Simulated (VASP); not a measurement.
# AlAs (F-43m) in VASP: notebook, part 2 of 3

VASP 6.6.1. Earlier steps stand in the parts before.

**3. Relaxation of cell and atoms, PBEsol, target pressure 10 GPa, at which the enthalpy is minimised**

Input file INCAR:

```
  ALGO = Normal
  EDIFF = 1E-7
  EDIFFG = -0.02
  ENCUT = 500
  GGA = PS
  GGA_COMPAT = F
  IBRION = 2
  ISIF = 3
  ISMEAR = -1
  LASPH = T
  LCHARG = F
  LREAL = F
  LWAVE = F
  NELM = 120
  NELMIN = 4
  NSW = 80
  PREC = Accurate
  PSTRESS = 100.0
  SIGMA = 0.05
```

Input file KPOINTS:

```
k-points
0
Gamma
  8 8 8
```

Input file POSCAR:

```
AlAs
1.0
    0.0000000000      2.8304000000      2.8304000000
    2.8304000000      0.0000000000      2.8304000000
    2.8304000000      2.8304000000      0.0000000000
As Al
1 1
Direct
    0.7500000000      0.7500000000      0.7500000000
    0.0000000000      0.0000000000      0.0000000000
```

Potentials or basis: VASP PAW PBE potentials, release 64 (As, Al).

Launch:

```console
cat potpaw_PBE.64/As/POTCAR potpaw_PBE.64/Al/POTCAR > POTCAR
mpirun -np 1 vasp_std > vasp.out
```

OUTCAR:

```text
EDIFF = 1E-7
   EDIFFG = -0.02
   ENCUT = 500
   GGA = PS
   IBRION = 2
   ISIF = 3
   ISMEAR = -1
   LASPH = T
   LREAL = F
   NELM = 120
   NELMIN = 4
   NSW = 80
   PREC = Accurate
   PSTRESS = 100.0

 ion  position               nearest neighbor table
   1  0.750  0.750  0.750-   2 2.45   2 2.45   2 2.45   2 2.45
   2  0.000  0.000  0.000-   1 2.45   1 2.45   1 2.45   1 2.45

  LATTYP: Found a face centered cubic cell.
 ALAT       =     5.6608000000

  Lattice vectors:

 A1 = (   0.0000000000,   2.8304000000,   2.8304000000)
 A2 = (   2.8304000000,   0.0000000000,   2.8304000000)
 A3 = (   2.8304000000,   2.8304000000,   0.0000000000)

Analysis of symmetry for initial positions (statically):
=====================================================================
 Subroutine PRICEL returns:
 Original cell was already a primitive cell.

 Routine SETGRP: Setting up the symmetry group for a
 face centered cubic supercell.

 Subroutine GETGRP returns: Found 24 space group operations
 (whereof 24 operations were pure point group operations)
 out of a pool of 48 trial point group operations.

The static configuration has the point symmetry T_d .

Analysis of symmetry for dynamics (positions and initial velocities):
=====================================================================
 Subroutine PRICEL returns:
 Original cell was already a primitive cell.

 Routine SETGRP: Setting up the symmetry group for a
 face centered cubic supercell.

 Subroutine GETGRP returns: Found 24 space group operations
 (whereof 24 operations were pure point group operations)
 out of a pool of 48 trial point group operations.

The dynamic configuration has the point symmetry T_d .

 Subroutine INISYM returns: Found 24 space group operations
 (whereof 24 operations are pure point group operations),
 and found     1 'primitive' translations

----------------------------------------------------------------------------------------

                                     Primitive cell

  volume of cell :      45.3496

  direct lattice vectors                    reciprocal lattice vectors
     0.000000000  2.830400000  2.830400000    -0.176653477  0.176653477  0.176653477
     2.830400000  0.000000000  2.830400000     0.176653477 -0.176653477  0.176653477
     2.830400000  2.830400000  0.000000000     0.176653477  0.176653477 -0.176653477

  length of vectors
     4.002790067  4.002790067  4.002790067     0.305972797  0.305972797  0.305972797

  position of ions in fractional coordinates (direct lattice)
     0.750000000  0.750000000  0.750000000
     0.000000000  0.000000000  0.000000000

  ion indices of the primitive-cell ions
   primitive index   ion index
                 1           1
                 2           2

----------------------------------------------------------------------------------------

 KPOINTS: k-points

Automatic generation of k-mesh.
 Grid dimensions read from file:
 generate k-points for:    8    8    8
[... 22 lines left out ...]
  0.125000  0.000000  0.000000      8.000000
  0.250000  0.000000  0.000000      8.000000
  0.375000  0.000000  0.000000      8.000000
  0.500000  0.000000  0.000000      4.000000
  0.125000  0.125000  0.000000      6.000000
[... 16 lines left out ...]
  0.500000  0.250000  0.125000     48.000000
 -0.375000  0.250000  0.125000     24.000000
 [... further k-points ...]
   k-points           NKPTS =     29   k-points in BZ     NKDIM =     29   number of bands    NBANDS=      8
   number of dos      NEDOS =    301   number of ions     NIONS =      2
   total plane-waves  NPLWV =  27000
   dimension x,y,z NGX =    30 NGY =   30 NGZ =   30
   dimension x,y,z NGXF=    60 NGYF=   60 NGZF=   60
   ions per type =               1   1
   NGX,Y,Z   is equivalent  to a cutoff of  12.46, 12.46, 12.46 a.u.
   NGXF,Y,Z  is equivalent  to a cutoff of  24.92, 24.92, 24.92 a.u.
 SYSTEM =  unknown system
   PREC   = accura    normal or accurate (medium, high low for compatibility)
   ISTART =      0    job   : 0-new  1-cont  2-samecut
   ICHARG =      2    charge: 1-file 2-atom 10-const
   ISPIN  =      1    spin polarized calculation?
   LNONCOLLINEAR =      F non collinear calculations
   LSORBIT =      F    spin-orbit coupling
   LASPH  =      T    aspherical Exc in radial PAW
   ENCUT  =  500.0 eV  36.75 Ry    6.06 a.u.   7.30  7.30  7.30*2*pi/ulx,y,z
   NELM   =    120;   NELMIN=  4; NELMDL= -5     # of ELM steps
   EDIFF  = 0.1E-06   stopping-criterion for ELM
   LREAL  =      F    real-space projection
   EDIFFG = -.2E-01   stopping-criterion for IOM
   NSW    =     80    number of steps for IOM
   IBRION =      2    ionic relax: 0-MD 1-quasi-New 2-CG
   NFREE  =      1    steps in history (QN), initial steepest desc. (CG)
   ISIF   =      3    stress and relaxation
   ISYM   =      2    0-nonsym 1-usesym 2-fastsym
   POTIM  = 0.5000    time-step for ionic-motion
   TEBEG  =    0.0;   TEEND  =   0.0 temperature during run
   PSTRESS=  100.0 pullay stress
   NELECT =       8.0000    total number of electrons
   NUPDOWN=      -1.0000    fix difference up-down
   EMIN   =  10.00;   EMAX   =-10.00  energy-range for DOS
   EFERMI =   0.00;   METHOD = LEGACY
   ISMEAR =    -1;   SIGMA  =   0.05  broadening in eV -4-tet -1-fermi 0-gaus
   EFERMI_NEDOS =   21; number of points for ismear=-14 and -15
   IALGO  =     38    algorithm
   IMIX   =      4    mixing-type and parameters
     AMIX     =   0.40;   BMIX     =  1.00
     AMIX_MAG =   1.60;   BMIX_MAG =  1.00
  volume/ion in A,a.u.               =      22.67       153.02
  Fermi-wavevector in a.u.,A,eV,Ry     =   0.918150  1.735052 11.469706  0.843000
  Thomas-Fermi vector in A             =   2.043199
   LORBIT       =      0    0 simple, 1 ext, 2 COOP (PROOUT), +10 PAW based schemes
   GGA     = PS    functional components
   LHFCALC =     F    Hartree Fock is set to
   AEXX    =    0.0000 exact exchange contribution
   IVDW    =     0    specifies the selected vdW correction
   LEPSILON=     F    determine dielectric tensor
   LRPA    =     F    only Hartree local field effects (RPA)
 conjugate gradient relaxation of ions
 non-spin polarized calculation
  energy-cutoff  :      500.00
  volume of cell :       45.35
 maximum number of plane-waves:      1174
 NGX is ok and might be reduce to    30
   NGX = 15   NGY = 15   NGZ = 15

--------------------------------------- Ionic step        1  -------------------------------------------

 number of electron       8.0000000 magnetization

 Free energy of the ion-electron system (eV)
  ---------------------------------------------------
  ext. energy  EPLUGINS =         0.00000000
  ---------------------------------------------------
  free energy    TOTEN  =       -10.06354136 eV

  energy without entropy =      -10.06354133  energy(sigma->0) =      -10.06354135

------------------------ aborting loop because EDIFF is reached ----------------------------------------

  FORCE on cell =-STRESS in cart. coord.  units (eV):
  Direction    XX          YY          ZZ          XY          YZ          ZX
  --------------------------------------------------------------------------------------
  -------------------------------------------------------------------------------------
  Total        0.2317981      0.2317981      0.2317981     -0.0000000      0.0000000      0.0000000
  in kB        8.1893052      8.1893052      8.1893052     -0.0000000      0.0000000      0.0000000
  external PRESSURE =     -91.8106948 kB  Pullay stress =     100.0000000 kB
[... 101 lines left out ...]
--------------------------------------- Ionic step        4  -------------------------------------------

 number of electron       7.9999999 magnetization

 Free energy of the ion-electron system (eV)
  ---------------------------------------------------
  ext. energy  EPLUGINS =         0.00000000
  ---------------------------------------------------
  free energy    TOTEN  =        -9.92878330 eV

  energy without entropy =       -9.92878309  energy(sigma->0) =       -9.92878319

 E-fermi :   5.2552     XC(G=0):  -9.5818

 val. band max:        4.6833709573   @ k =   0.0000   0.0000   0.0000
 cond. band min:       5.8141095791   @ k =   0.5000   0.5000   0.0000
 fundamental gap:      1.1307386218
 Fermi energy:         5.2551707290

 k-point     1 :       0.0000    0.0000    0.0000
  band No.  band energies     occupation
      1      -7.7939      2.00000
      2       4.6834      1.99998
      3       4.6834      1.99998
      4       4.6834      1.99998
      5       7.4601      0.00000
      6       9.1167      0.00000
      7       9.1167      0.00000
      8       9.1167      0.00000
[... 243 lines left out ...]
 k-point    24 :      -0.3750    0.2500    0.1250
  band No.  band energies     occupation
      1      -5.8146      2.00000
      2      -0.9963      2.00000
      3       1.7127      2.00000
      4       2.9516      2.00000
      5       8.4587      0.00000
      6       9.0023      0.00000
      7      11.7182      0.00000
      8      12.6629      0.00000

 [... further k-points ...]
[... 5 lines left out ...]
  --------------------------------------------------------------------------------------
  -------------------------------------------------------------------------------------
  Total        2.5747811      2.5747811      2.5747811     -0.0000000     -0.0000000     -0.0000000
  in kB      100.4280401    100.4280401    100.4280401     -0.0000000     -0.0000000     -0.0000000
  external PRESSURE =       0.4280401 kB  Pullay stress =     100.0000000 kB
[... 21 lines left out ...]
  energy  without entropy=       -9.9287830892  energy(sigma->0) =       -9.92878319

  enthalpy is  TOTEN    =        -7.3649763546 eV   P V=        2.5638069427

 reached required accuracy - stopping structural energy minimisation
```

It took 77 s on 1 thread of Intel Xeon 8259CL, shared host; peak memory 0.17 GiB.

Results:

| Item | Value |
| --- | --- |
| Free energy | -9.9288 eV |
| Relaxed volume | 20.54 Å³/atom |
| Relaxed cell | a = 3.873 Å, b = 3.873 Å, c = 3.873 Å, α = 60.00°, β = 60.00°, γ = 60.00° |
| Space group after relaxing (to 0.1 Å) | F-43m (No. 216) |
| Energy change on relaxing (the run minimises the enthalpy) | +67.4 meV/atom |
| Ionic steps | 4 |
| Pressure after relaxing | 10.0 GPa |
| Band gap on the k mesh | 1.13 eV (least direct gap 2.78 eV) |

The path:
```csv
step,energy change (eV),largest force (eV/Å),pressure (GPa),volume (Å³)
1,0.0000,0.0000,0.82,45.35
2,0.5065,0.0000,22.80,37.34
3,0.1297,0.0000,9.82,41.16
4,0.1348,0.0000,10.04,41.08
```

Final structure:
```
As Al
1.0
     0.00000    2.73856    2.73856
     2.73856    0.00000    2.73856
     2.73856    2.73856    0.00000
As Al
1 1
Cartesian
  4.1078 4.1078 4.1078
  2.7386 2.7386 5.4771
```

Levels at points of the mesh, in eV from the valence-band top:
```tsv
k point	band 2	band 3	band 4	band 5	band 6	band 7
(0.00, 0.00, 0.00)	0.00	0.00	0.00	2.78	4.43	4.43
(0.50, 0.00, 0.00)	-6.07	-0.90	-0.90	2.46	4.69	4.69
(0.50, 0.50, 0.00)	-5.81	-2.42	-2.42	1.13	2.21	11.04
```

Caveat: the cell is relaxed towards a set pressure, so the run minimises the enthalpy, not the energy; the PAW data sets were made with another functional, which shifts forces and pressure a little. PBEsol gaps usually lie below the measured ones, often by a third to a half.

**4. Relaxation of cell and atoms, PBEsol, target pressure 20 GPa, at which the enthalpy is minimised**

Input file INCAR:

```
  PREC = Accurate
  ENCUT = 500
  EDIFF = 1E-7
  ISMEAR = -1
  SIGMA = 0.05
  LREAL = F
  LASPH = T
  NELM = 120
  ALGO = Normal
  ISIF = 3
  LWAVE = F
  LCHARG = F
  GGA = PS
  IBRION = 2
  NSW = 80
  EDIFFG = -0.02
  PSTRESS = 200.0
  GGA_COMPAT = F
  NELMIN = 4
```

Input file KPOINTS:

```
regular mesh
0
Gamma
  8 8 8
```

POSCAR is that of step 3.

Launch:

```console
cat potpaw_PBE.64/As/POTCAR potpaw_PBE.64/Al/POTCAR > POTCAR
mpirun -np 1 vasp_std > vasp.out
```

Run time: 2 min. Hardware: 1 thread of Intel Xeon 8259CL, shared host; peak memory 0.17 GiB.

It converged, with:

| Quantity | Value |
| --- | --- |
| Free energy | -9.6492 eV |
| Relaxed volume | 19.02 Å³/atom |
| Relaxed cell | a = 3.775 Å, b = 3.775 Å, c = 3.775 Å, α = 60.00°, β = 60.00°, γ = 60.00° |
| Space group after relaxing (to 0.1 Å) | F-43m (No. 216) |
| Energy change on relaxing (the run minimises the enthalpy) | +207.2 meV/atom |
| Ionic steps | 7 |
| Pressure after relaxing | 20.0 GPa |
| Band gap on the k mesh | 0.96 eV (least direct gap 3.42 eV) |

Step by step:
```
step  energy change (eV)  largest force (eV/Å)  pressure (GPa)  volume (Å³)
   1              0.0000                0.0000            0.82        45.35
   2              2.6393                0.0000           75.54        29.76
   3              0.3617                0.0000           18.34        38.48
   4              0.4034                0.0000           19.66        38.12
   5              0.4203                0.0000           20.19        37.99
   6              0.4064                0.0000           19.76        38.10
   7              0.4143                0.0000           20.00        38.04
```

Final structure:
```
As Al
1.0
     0.00000    2.66923    2.66923
     2.66923    0.00000    2.66923
     2.66923    2.66923    0.00000
As Al
1 1
Cartesian
  4.0038 4.0038 4.0038
  0.0000 0.0000 0.0000
```

Levels at points of the mesh, in eV from the valence-band top:
```tsv
k point	band 1	band 2	band 3	band 4	band 5	band 6	band 7	band 8
(0.00, 0.00, 0.00)	-12.98	0.00	0.00	0.00	3.42	4.57	4.57	4.57
(0.50, 0.00, 0.00)	-11.11	-6.48	-0.95	-0.95	2.77	4.73	4.73	7.86
(0.50, 0.50, 0.00)	-10.37	-6.13	-2.61	-2.61	0.96	2.19	11.63	11.63
```

Caveat: the cell is relaxed towards a set pressure, so the run minimises the enthalpy, not the energy; the volume moved by over 15 % at a fixed basis, so the end points are rough; the PAW data sets were made with another functional, which shifts forces and pressure a little.

[end of part 2 of 3]
